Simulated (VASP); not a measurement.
Input of a VASP 6.6.1 run:

Contents of INCAR:

```
  PREC = Accurate
  ENCUT = 600
  EDIFF = 1E-7
  ISMEAR = 0
  SIGMA = 0.1
  LREAL = F
  LASPH = T
  NELM = 80
  ALGO = Fast
  ISIF = 3
  LWAVE = F
  LCHARG = F
  GGA = PE
  IBRION = 2
  NSW = 80
  EDIFFG = -0.01
```

File KPOINTS:

```
regular mesh
0
Gamma
  12 12 12
```

Contents of POSCAR:

```
MnGa3
1.0
    0.0000000000      3.2467030344      3.2467030344
    3.2467030344      0.0000000000      3.2467030344
    3.2467030344      3.2467030344      0.0000000000
Ga Mn
3 1
Direct
    0.2500000000      0.2500000000      0.2500000000
    0.7500000000      0.7500000000      0.7500000000
    0.5000000000      0.5000000000      0.5000000000
    0.0000000000      0.0000000000      0.0000000000
```

Potentials or basis: VASP PAW PBE potentials, release 64 (Ga_d, Mn_pv).

Launch:

```sh
$ cat potpaw_PBE.64/Ga_d/POTCAR potpaw_PBE.64/Mn_pv/POTCAR > POTCAR
$ mpirun -np 1 vasp_std > vasp.out
```

Task: Estimate the band gap on the k mesh.

Result: Zero (bands 26 and 27 overlap by 1.00 eV).

Task: Estimate the space group after relaxing (to 0.1 Å).

Result: Fm-3m (No. 225).

Task: What does it give for the relaxed volume?

Result: 14.98 Å³/atom.

Final structure:
```yaml
crystal:
  lattice:
    - [0.00000, 3.10572, 3.10572]
    - [3.10572, 0.00000, 3.10572]
    - [3.10572, 3.10572, 0.00000]
  atoms:
    - { symbol: Ga, position: [0.25000, 0.25000, 0.25000] }
    - { symbol: Ga, position: [0.75000, 0.75000, 0.75000] }
    - { symbol: Ga, position: [0.50000, 0.50000, 0.50000] }
    - { symbol: Mn, position: [0.00000, 0.00000, 0.00000] }
```

Caveat: the run has no spin polarisation. Spin polarisation is off, so any magnetic state and its effect on volume and gap are missing.

The PBE cell relaxation behind this (4 atoms in its input) needed 5.8 min of wall time on one MPI rank of Intel Xeon 6975P-C (Granite Rapids). The host was shared with other jobs, which can slow a run.
